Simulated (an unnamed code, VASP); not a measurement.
# La3Y2F: VASP beside the unnamed code

```
La Y F
1.0
     6.55585    0.00000    0.00000
    -3.27793    5.67754    0.00000
     0.00000    0.00000    6.04116
La Y F
3 2 1
Direct
  0.00000 0.50000 0.00000
  0.50000 0.50000 0.00000
  0.50000 0.00000 0.00000
  0.66667 0.33333 0.50000
  0.33333 0.66667 0.50000
  0.00000 0.00000 0.50000
```

Change from the starting cell: species swapped into the HoB2Rh3 type (P6/mmm, No. 191).

Alike in both runs: functional PBE; k mesh 6 × 6 × 6; occupations gaussian, width 0.1 eV; no spin polarisation.

The unnamed code relaxed the structure, and its values are those at the end. VASP's run is a single point on that final structure, the one shown.

```csv
,VASP,unnamed code
version,VASP 6.6.1,unnamed code
potentials or method,"VASP PAW PBE potentials, release 64 (La, Y_sv, F)","scalar-relativistic, plane waves, PAW"
plane-wave cutoff (eV),520,420
valence electrons in the cell,62,62
```

|  | VASP | unnamed code | unnamed code less VASP |
| --- | --- | --- | --- |
| gap on the k mesh at the Fermi level (eV) | none | none | - |
| pressure (GPa) | 0.0 | 0.0 | +0.04 |

A gap of «none» marks a metal or a gap that the smearing closes. With one functional, cell and mesh, what is left measures potentials, basis and numerics.

Neither program's run includes spin-orbit coupling.

Run times:

- unnamed code: 66 s of wall time on 1 thread of an Intel Xeon 6975P-C (Granite Rapids), started by `dft run input.yaml --threads 1 --pin off --max-ram 2560MiB --backend cpu --events-out ev --progress --plain --runs-dir out`.

Each time is that of a single run on a host shared with other jobs, which can slow it. The unnamed code's time covers its whole relaxation, of 7 steps. The unnamed code was a development build. These times show the scale of the cost.
